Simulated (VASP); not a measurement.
## TlC4F5 (a cell with a defect): single point with PBE

Crystal: TlC4F5 (a cell with a defect).

```
Tl C F
1.0
     5.04068   -0.00437    0.07348
    -1.72521    5.51657    0.07259
    -2.06702   -2.25149    5.55139
Tl C F
1 4 5
Cartesian
  -3.7883 3.2288 5.6023
  -0.8266 -1.1654 4.2926
  2.0581 4.2375 1.1991
  -1.1113 0.1988 4.1150
  2.5016 3.0123 1.5374
  0.4982 -1.6103 4.2738
  0.8089 5.0344 1.4823
  -0.1053 0.9933 3.6197
  1.6404 2.3780 2.3580
  -2.4561 0.5694 4.1751
```

```yaml
Program: VASP 6.6.1
Task: single point
Functional: PBE
Potentials_or_basis: VASP PAW PBE potentials, release 64 (Tl_d, C, F)
Cutoff: 520 eV
k_mesh: 3 × 3 × 3
Occupations: gaussian, width 0.1 eV
Spin: no spin polarisation
Dipole_correction: no
Further_INCAR_settings: ALGO = Normal; EDIFF = 1e-07; NBANDS = 43
```

```
Pressure               : -2.4 GPa
Largest force          : 3.035 eV/Å
Band gap on the k mesh : 2.05 eV
```

Forces on the atoms (eV/Å):
```
Tl  -0.374 -0.868  0.239
C    0.476  2.610  0.405
C   -0.207  1.173 -0.529
C    0.747 -2.925 -0.316
C    0.353  1.299 -0.610
F   -1.009  0.666 -0.370
F    0.556 -0.849  0.120
F   -2.349 -0.119  0.479
F   -0.856 -1.378  0.824
F    2.662  0.390 -0.242
```

Stress tensor (GPa, compression positive):
```
-6.76  4.35 -0.77
 4.35 -2.57 -1.69
-0.77 -1.69  2.21
```

Levels at points of the mesh, in eV from the valence-band top:
| k point | band 28 | band 29 | band 30 | band 31 | band 32 | band 33 | band 34 | band 35 | band 36 | band 37 |
| --- | --- | --- | --- | --- | --- | --- | --- | --- | --- | --- |
| (0.00, 0.00, 0.00) | -4.46 | -2.79 | -1.73 | -0.96 | -0.05 | 2.37 | 2.79 | 3.38 | 4.12 | 4.50 |

Run time: 67 s on 1 thread of Intel(R) Xeon(R) 6975P-C (Granite Rapids) (shared host), peak memory 0.32 GiB.

Caveat: the k points lie up to 0.48 Å⁻¹ apart; spin-orbit coupling is left out, which moves the levels of the heavy elements.
